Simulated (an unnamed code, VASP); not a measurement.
**One calculation of GaP, two programs**

The input POSCAR:

```
GaP
1.0
    0.1058922106      2.7222755265      2.7222755265
    2.7222755265      0.1058922106      2.7222755265
    2.7222755265      2.7222755265      0.1058922106
Ga P
1 1
Direct
    0.0028699231      0.0028699231      0.0028699231
    0.2471300769      0.2471300769      0.2471300769
```

Contents of INCAR.step1:

```
  PREC = Accurate
  ENCUT = 520
  ISMEAR = 0
  SIGMA = 0.01
  LREAL = False
  LASPH = True
  NELM = 80
  NBANDS = 16
  GGA = PE
  ALGO = Normal
  EDIFF = 1E-4
  LWAVE = True
  LCHARG = False
```

INCAR.step2

```
  PREC = Accurate
  ENCUT = 520
  EDIFF = 1E-6
  ISMEAR = 0
  SIGMA = 0.01
  LREAL = False
  LASPH = True
  NELM = 80
  ALGO = Normal
  ISIF = 2
  LWAVE = False
  LCHARG = False
  METAGGA = R2SCAN
  LMIXTAU = True
  NBANDS = 16
  ISTART = 1
```

File KPOINTS:

```
Automatic mesh
0
Gamma
  8 8 8
```

Input for the unnamed code:

```yaml
crystal:
  lattice:
    - [0.1058922106, 2.7222755265, 2.7222755265]
    - [2.7222755265, 0.1058922106, 2.7222755265]
    - [2.7222755265, 2.7222755265, 0.1058922106]
  atoms:
    - { symbol: Ga, position: [0.0028699231, 0.0028699231, 0.0028699231] }
    - { symbol: P, position: [0.2471300769, 0.2471300769, 0.2471300769] }
kpoints:
  mp_grid: { grid: [8, 8, 8] }
  band_path:
    path:
      - [0.0, 0.0, 0.0]
      - [-0.5, -0.5, 0.0]
      - [-0.375, -0.375, 0.25]
      - [-0.375, 0.0, 0.375]
      - [0.0, 0.0, 0.5]
      - [-0.5, -0.25, 0.25]
      - [0.0, 0.5, 0.5]
    npoints: 1
hamiltonian:
  xc: r2scan
scf:
  occupations: { method: fixed }
  n_extra_bands: 4
output:
  forces: true
  stress: true
  eigenvalues: true
```

Change from the starting cell: epitaxial_111 strain -4.0%.

Alike in both runs: task single point; functional r2SCAN; k mesh 8 × 8 × 8; no spin polarisation.

|  | VASP | unnamed code |
| --- | --- | --- |
| version | VASP 6.6.1 | unnamed code |
| potentials or method | VASP PAW PBE potentials, release 64 (Ga_d, P) | plane waves, PAW |
| plane-wave cutoff (eV) | 520 | 500 |
| occupations | gaussian, width 0.01 eV | fixed |
| valence electrons in the cell | 18 | 18 |

|  | VASP | unnamed code | unnamed code less VASP |
| --- | --- | --- | --- |
| gap on the k mesh at the Fermi level (eV) | 1.32 | 1.31 | -0.003 |
| pressure (GPa) | 6.4 | 6.4 | +0.03 |
| traceless stress, the component that is largest in VASP (GPa) | -3.21 | -3.21 | +0.008 |

VASP's potentials were made for PBE, not for r2SCAN.

How long it took:

|  | unnamed code | VASP |
| --- | --- | --- |
| wall time | 3.6 s | not given |
| run on | 2 threads | 1 core |
| processor | AMD EPYC 7R13 (Zen 3) | Intel Xeon 8259CL |
| launch command | `dft run input.yaml --threads 2 --pin off --max-ram 29491MiB --backend cpu --events-out ev --progress --plain --runs-dir out` | `mpirun -np 1 vasp_std > vasp.out` |

Each run was timed once on a shared host, so it is rough. A time includes anything else that the run computed. The unnamed code was a development build. These times show the scale of the cost.
